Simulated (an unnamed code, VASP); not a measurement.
# ZnSe: VASP beside the unnamed code

```
CELL_PARAMETERS angstrom
4.34944 0.00000 0.00000
-2.17472 3.76673 0.00000
0.00000 0.00000 28.00000
ATOMIC_POSITIONS crystal
Zn 0.33333 0.66667 0.50033
Se 0.66667 0.33333 0.49967
```

Change from the starting cell: biaxial strain +0.070, atoms relaxed.

Alike in both runs: functional PBE; dispersion D3(BJ); k mesh 9 × 9 × 1; occupations gaussian, width 0.02 eV; no spin polarisation.

The unnamed code relaxed the structure, and its values are those at the end. VASP's run is a single point on that final structure, the one shown.

|  | VASP | unnamed code |
| --- | --- | --- |
| version | VASP 6.6.1 | unnamed code |
| potentials or method | VASP PAW PBE potentials, release 64 (Zn, Se), cutoff 400 eV | scalar-relativistic, plane waves, PAW |
| valence electrons in the cell | 18 | 28 |

```csv
,VASP,unnamed code,unnamed code less VASP
gap on the k mesh at the Fermi level (eV),0.76,0.76,+0.001
least direct gap on the mesh (eV),1.11,1.11,+0.004
rms of the force components (eV/Å),0.004,0.005,+0.0003
```

VASP's potentials hold 18 valence electrons a cell and the unnamed code's 28, so a difference there can come from the potentials and not from the codes. The unnamed code's warnings: stress scf threshold loose.
